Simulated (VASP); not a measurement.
# MoS2 (Cmcm) in VASP: single point with PBEsol

Aim: the single point of MoS2 with PBEsol.

Everything below comes from runs of VASP 6.6.1. Logs are shortened: lines on timing, memory, paths and dates and some standing lists are left out, and cuts for length are marked.

## Step 1: The cell of the first run

It takes space group Cmcm (No. 63, orthorhombic). The conventional cell has a = 3.047 Å, b = 5.604 Å, c = 12.579 Å, α = 90.00°, β = 90.00°, γ = 90.00°. Mo (site symmetry m2m) has 6 S at 2.37 to 2.43 Å and 6 Mo at 3.05 to 3.19 Å within 3.2 Å. Within 3.2 Å of S (site symmetry m) lie 3 Mo at 2.37 to 2.43 Å and 7 S at 3.05 to 3.19 Å.

## Step 2: Single point, PBEsol (strain -0.0300 x Voigt [1, -1, 0, 0, 0, 0])

INCAR

```
PREC     = Accurate       # precision mode
ENCUT    = 520            # plane-wave cutoff, eV
EDIFF    = 1E-6           # SCF threshold, eV
ISMEAR   = 0              # smearing method
SIGMA    = 0.05           # smearing width, eV
LREAL    = F              # projectors in reciprocal space
LASPH    = T              # aspherical terms in the spheres
NELM     = 60             # most SCF steps
ALGO     = Normal         # electronic algorithm
ISIF     = 2              # what is computed and relaxed
LWAVE    = F              # write WAVECAR
LCHARG   = F              # write CHGCAR
GGA      = PS             # functional
NBANDS   = 35             # bands
```

KPOINTS

```
Automatic mesh
0
Gamma
  12 12 2
```

POSCAR

```
MoS2
1.0
    3.0471892411      0.0000000000      0.0000000000
   -1.5235946205      2.8021768987      0.0000000000
    0.0000000000      0.0000000000     12.5788196111
Mo S
2 4
Direct
    0.3333333333      0.6666666667      0.2500000000
    0.6666666667      0.3333333333      0.7500000000
    0.3333333333      0.6666666667      0.6260538431
    0.6666666667      0.3333333333      0.1260538431
    0.3333333333      0.6666666667      0.8739461569
    0.6666666667      0.3333333333      0.3739461569
```

Potentials or basis: VASP PAW PBE potentials, release 64 (Mo_sv, S).

On the command line:

```console
> cat potpaw_PBE.64/Mo_sv/POTCAR potpaw_PBE.64/S/POTCAR > POTCAR
> mpirun -np 1 vasp_std > vasp.out
```

OUTCAR:

```text
PREC = Accurate
   ENCUT = 520
   EDIFF = 1E-6
   ISMEAR = 0
   LREAL = F
   LASPH = T
   NELM = 60
   ISIF = 2
   GGA = PS

 ion  position               nearest neighbor table
   1  0.333  0.667  0.250-   4 2.37   6 2.37   4 2.37   6 2.37   4 2.43   6 2.43
   2  0.667  0.333  0.750-   3 2.37   5 2.37   3 2.37   5 2.37   3 2.43   5 2.43
   3  0.333  0.667  0.626-   2 2.37   2 2.37   2 2.43
   4  0.667  0.333  0.126-   1 2.37   1 2.37   1 2.43
   5  0.333  0.667  0.874-   2 2.37   2 2.37   2 2.43
   6  0.667  0.333  0.374-   1 2.37   1 2.37   1 2.43

  LATTYP: Found a base centered orthorhombic cell.
 ALAT       =     3.0471892411
 B/A-ratio  =     1.8391879709
 C/A-ratio  =     4.1280073589

  Lattice vectors:

 A1 = (   1.5235946205,  -2.8021768987,   0.0000000000)
 A2 = (   1.5235946206,   2.8021768987,   0.0000000000)
 A3 = (   0.0000000000,   0.0000000000,  12.5788196111)

Analysis of symmetry for initial positions (statically):
=====================================================================
 Subroutine PRICEL returns:
 Original cell was already a primitive cell.

 Routine SETGRP: Setting up the symmetry group for a
 base centered orthorhombic supercell.

 Subroutine GETGRP returns: Found  8 space group operations
 (whereof  4 operations were pure point group operations)
 out of a pool of  8 trial point group operations.

The static configuration has the point symmetry C_2h.
 The point group associated with its full space group is D_2h.

Analysis of symmetry for dynamics (positions and initial velocities):
=====================================================================
 Subroutine PRICEL returns:
 Original cell was already a primitive cell.

 Routine SETGRP: Setting up the symmetry group for a
 base centered orthorhombic supercell.

 Subroutine GETGRP returns: Found  8 space group operations
 (whereof  4 operations were pure point group operations)
 out of a pool of  8 trial point group operations.

The dynamic configuration has the point symmetry C_2h.
 The point group associated with its full space group is D_2h.

 Subroutine INISYM returns: Found  8 space group operations
 (whereof  4 operations are pure point group operations),
 and found     1 'primitive' translations

----------------------------------------------------------------------------------------

                                     Primitive cell

  volume of cell :     107.4076

  direct lattice vectors                    reciprocal lattice vectors
     3.047189241  0.000000000  0.000000000     0.328171282  0.178432704  0.000000000
    -1.523594620  2.802176899  0.000000000     0.000000000  0.356865407  0.000000000
     0.000000000  0.000000000 12.578819611     0.000000000  0.000000000  0.079498715

  length of vectors
     3.047189241  3.189598084 12.578819611     0.373543331  0.356865407  0.079498715

  position of ions in fractional coordinates (direct lattice)
     0.333333333  0.666666667  0.250000000
     0.666666667  0.333333333  0.750000000
     0.333333333  0.666666667  0.626053843
     0.666666667  0.333333333  0.126053843
     0.333333333  0.666666667  0.873946157
     0.666666667  0.333333333  0.373946157

  ion indices of the primitive-cell ions
   primitive index   ion index
                 1           1
                 2           2
                 3           3
                 4           4
                 5           5
                 6           6

----------------------------------------------------------------------------------------

 KPOINTS: Automatic mesh

Automatic generation of k-mesh.
 Grid dimensions read from file:
 generate k-points for:   12   12    2

 Generating k-lattice:

  Cartesian coordinates                     Fractional coordinates (reciprocal lattice)
     0.027347607  0.014869392  0.000000000     0.083333333  0.000000000  0.000000000
     0.000000000  0.029738784  0.000000000     0.000000000  0.083333333  0.000000000
     0.000000000  0.000000000  0.039749358     0.000000000  0.000000000  0.500000000

  Length of vectors
     0.031128611  0.029738784  0.039749358

  Shift w.r.t. Gamma in fractional coordinates (k-lattice)
     0.000000000  0.000000000  0.000000000

 Subroutine IBZKPT returns following result:
 ===========================================

 Found     86 irreducible k-points:

 Following reciprocal coordinates:
            Coordinates               Weight
  0.000000  0.000000  0.000000      1.000000
  0.083333 -0.000000  0.000000      4.000000
  0.166667 -0.000000  0.000000      4.000000
  0.250000 -0.000000  0.000000      4.000000
  0.333333  0.000000  0.000000      4.000000
  0.416667 -0.000000  0.000000      4.000000
[... 16 lines left out ...]
  0.333333  0.166667  0.000000      4.000000
  0.416667  0.166667  0.000000      4.000000
 [... further k-points ...]
   k-points           NKPTS =     86   k-points in BZ     NKDIM =     86   number of bands    NBANDS=     35
   number of dos      NEDOS =    301   number of ions     NIONS =      6
   total plane-waves  NPLWV =  55296
   dimension x,y,z NGX =    24 NGY =   24 NGZ =   96
   dimension x,y,z NGXF=    48 NGYF=   48 NGZF=  192
   ions per type =               2   4
   NGX,Y,Z   is equivalent  to a cutoff of  13.09, 12.51, 12.69 a.u.
   NGXF,Y,Z  is equivalent  to a cutoff of  26.19, 25.02, 25.38 a.u.
 SYSTEM =  unknown system
   PREC   = accura    normal or accurate (medium, high low for compatibility)
   ISTART =      0    job   : 0-new  1-cont  2-samecut
   ICHARG =      2    charge: 1-file 2-atom 10-const
   ISPIN  =      1    spin polarized calculation?
   LNONCOLLINEAR =      F non collinear calculations
   LSORBIT =      F    spin-orbit coupling
   LASPH  =      T    aspherical Exc in radial PAW
   ENCUT  =  520.0 eV  38.22 Ry    6.18 a.u.   5.67  5.93 23.39*2*pi/ulx,y,z
   NELM   =     60;   NELMIN=  2; NELMDL= -5     # of ELM steps
   EDIFF  = 0.1E-05   stopping-criterion for ELM
   LREAL  =      F    real-space projection
   EDIFFG = 0.1E-04   stopping-criterion for IOM
   NSW    =      0    number of steps for IOM
   IBRION =     -1    ionic relax: 0-MD 1-quasi-New 2-CG
   NFREE  =      0    steps in history (QN), initial steepest desc. (CG)
   ISIF   =      2    stress and relaxation
   ISYM   =      2    0-nonsym 1-usesym 2-fastsym
   POTIM  = 0.5000    time-step for ionic-motion
   TEBEG  =    0.0;   TEEND  =   0.0 temperature during run
   PSTRESS=    0.0 pullay stress
   NELECT =      52.0000    total number of electrons
   NUPDOWN=      -1.0000    fix difference up-down
   EMIN   =  10.00;   EMAX   =-10.00  energy-range for DOS
   EFERMI =   0.00;   METHOD = LEGACY
   ISMEAR =     0;   SIGMA  =   0.05  broadening in eV -4-tet -1-fermi 0-gaus
   EFERMI_NEDOS =   21; number of points for ismear=-14 and -15
   IALGO  =     38    algorithm
   IMIX   =      4    mixing-type and parameters
     AMIX     =   0.40;   BMIX     =  1.00
     AMIX_MAG =   1.60;   BMIX_MAG =  1.00
  volume/ion in A,a.u.               =      17.90       120.80
  Fermi-wavevector in a.u.,A,eV,Ry     =   1.285477  2.429199 22.482964  1.652451
  Thomas-Fermi vector in A             =   2.417609
   LORBIT       =      0    0 simple, 1 ext, 2 COOP (PROOUT), +10 PAW based schemes
   GGA     = PS    functional components
   LHFCALC =     F    Hartree Fock is set to
   AEXX    =    0.0000 exact exchange contribution
   IVDW    =     0    specifies the selected vdW correction
   LEPSILON=     F    determine dielectric tensor
   LRPA    =     F    only Hartree local field effects (RPA)
 non-spin polarized calculation
 Gauss-broadening in eV      SIGMA  =   0.05
  energy-cutoff  :      520.00
  volume of cell :      107.41
 maximum number of plane-waves:      2948
   NGX = 11   NGY = 11   NGZ = 47

 number of electron      52.0000001 magnetization

 Free energy of the ion-electron system (eV)
  ---------------------------------------------------
  ext. energy  EPLUGINS =         0.00000000
  ---------------------------------------------------
  free energy    TOTEN  =       -46.79165861 eV

  energy without entropy =      -46.79165861  energy(sigma->0) =      -46.79165861

 E-fermi :   7.6586     XC(G=0): -10.9275

 val. band max:        7.2410008208   @ k =   0.0000   0.0000   0.0000
 cond. band min:       8.2611153525   @ k =  -0.3333   0.1667   0.0000
 fundamental gap:      1.0201145317
 Fermi energy:         7.6585947231

 k-point     1 :       0.0000    0.0000    0.0000
  band No.  band energies     occupation
      1     -54.0001      2.00000
      2     -54.0001      2.00000
      3     -28.2183      2.00000
      4     -28.2183      2.00000
      5     -27.9992      2.00000
      6     -27.9992      2.00000
[... 27 lines left out ...]
     34      10.1650      0.00000
     35      12.9465      0.00000

 k-point     2 :       0.0833   -0.0000    0.0000
  band No.  band energies     occupation
      1     -53.9967      2.00000
      2     -53.9967      2.00000
      3     -28.2119      2.00000
      4     -28.2118      2.00000
      5     -28.0101      2.00000
      6     -28.0101      2.00000
[... 27 lines left out ...]
     34       9.8588      0.00000
     35      13.4582      0.00000

 k-point     3 :       0.1667   -0.0000    0.0000
  band No.  band energies     occupation
      1     -53.9872      2.00000
      2     -53.9872      2.00000
      3     -28.1943      2.00000
      4     -28.1942      2.00000
      5     -28.0547      2.00000
      6     -28.0547      2.00000
[... 27 lines left out ...]
     34      10.1833      0.00000
     35      14.4170      0.00000
[... 723 lines left out ...]
 k-point    23 :       0.3333    0.1667    0.0000
  band No.  band energies     occupation
      1     -53.9519      2.00000
      2     -53.9519      2.00000
      3     -28.3145      2.00000
      4     -28.3145      2.00000
      5     -28.1277      2.00000
      6     -28.1277      2.00000
[... 27 lines left out ...]
     34      11.5934      0.00000
     35      13.6573      0.00000

 k-point    24 :       0.4167    0.1667    0.0000
  band No.  band energies     occupation
      1     -53.9471      2.00000
      2     -53.9471      2.00000
      3     -28.3472      2.00000
      4     -28.3472      2.00000
      5     -28.1422      2.00000
      6     -28.1422      2.00000
[... 27 lines left out ...]
     34      11.6188      0.00000
     35      13.2422      0.00000

 [... further k-points ...]

------------------------ aborting loop because EDIFF is reached ----------------------------------------

  FORCE on cell =-STRESS in cart. coord.  units (eV):
  Direction    XX          YY          ZZ          XY          YZ          ZX
  --------------------------------------------------------------------------------------
  -------------------------------------------------------------------------------------
  Total        4.2418796     -3.4043966     -0.0159037     -0.0000000     -0.0000000      0.0000000
  in kB       63.2752770    -50.7827090     -0.2372322     -0.0000000     -0.0000000      0.0000000
  external PRESSURE =       4.0851119 kB  Pullay stress =       0.0000000 kB

 VOLUME and BASIS-vectors are now :
 -----------------------------------------------------------------------------
  energy-cutoff  :      520.00
  volume of cell :      107.41
      direct lattice vectors                 reciprocal lattice vectors
     3.047189241  0.000000000  0.000000000     0.328171282  0.178432704  0.000000000
    -1.523594620  2.802176899  0.000000000     0.000000000  0.356865407  0.000000000
     0.000000000  0.000000000 12.578819611     0.000000000  0.000000000  0.079498715

 POSITION                                       TOTAL-FORCE (eV/Angst)
 -----------------------------------------------------------------------------------
     -0.00000      1.86812      3.14470         0.000000      0.358891      0.000000
      1.52359      0.93406      9.43411        -0.000000     -0.358891      0.000000
     -0.00000      1.86812      7.87502         0.000000      0.181655     -0.003597
      1.52359      0.93406      1.58561        -0.000000     -0.181655     -0.003597
     -0.00000      1.86812     10.99321         0.000000      0.181655      0.003597
      1.52359      0.93406      4.70380        -0.000000     -0.181655      0.003597
 -----------------------------------------------------------------------------------
    total drift:                               -0.000000      0.000000     -0.000000

  FREE ENERGIE OF THE ION-ELECTRON SYSTEM (eV)
  ---------------------------------------------------
  free  energy   TOTEN  =       -46.7916586053 eV

  energy  without entropy=      -46.7916586053  energy(sigma->0) =      -46.79165861
```

Run time: 5.4 min. Hardware: 1 thread of Oxide Virtual Turin-like, shared host; peak memory 0.36 GiB.

What came out:

| Property | Result |
| --- | --- |
| Free energy | -46.7917 eV |
| Pressure | 0.4 GPa |
| Largest force | 0.359 eV/Å |
| Band gap on the k mesh | 1.02 eV (least direct gap 1.73 eV) |

Forces on the atoms (eV/Å):
```
Mo   0.000  0.359  0.000
Mo   0.000 -0.359  0.000
S    0.000  0.182 -0.004
S    0.000 -0.182 -0.004
S    0.000  0.182  0.004
S    0.000 -0.182  0.004
```

Stress tensor (GPa, compression positive):
```
 6.33  0.00  0.00
 0.00 -5.08  0.00
 0.00  0.00 -0.02
```

Levels at points of the mesh, in eV from the valence-band top:
```
           k point  band 24  band 25  band 26  band 27  band 28  band 29
(0.00, 0.00, 0.00)    -1.27    -1.11     0.00     2.05     2.07     2.29
(0.50, 0.00, 0.00)    -1.56    -1.19    -1.10     1.75     1.76     2.35
(0.00, 0.50, 0.00)    -1.38    -1.13    -1.00     1.86     1.91     2.20
(0.00, 0.00, 0.50)    -1.86    -0.28    -0.28     2.06     2.06     2.37
(0.50, 0.00, 0.50)    -1.63    -1.14    -1.14     1.76     1.76     2.50
(0.00, 0.50, 0.50)    -1.41    -1.06    -1.06     1.89     1.89     2.29
```

Caveat: the cell differs from its parent crystal (strain -0.0300 x Voigt [1, -1, 0, 0, 0, 0]); the stress differs along the axes, from -5 to 6 GPa; the PAW data sets were made with another functional, which shifts forces and pressure a little; this functional lacks dispersion, which binds layers or chains, so the pressure and a relaxed spacing across them are unreliable. A k mesh can miss the band edges.
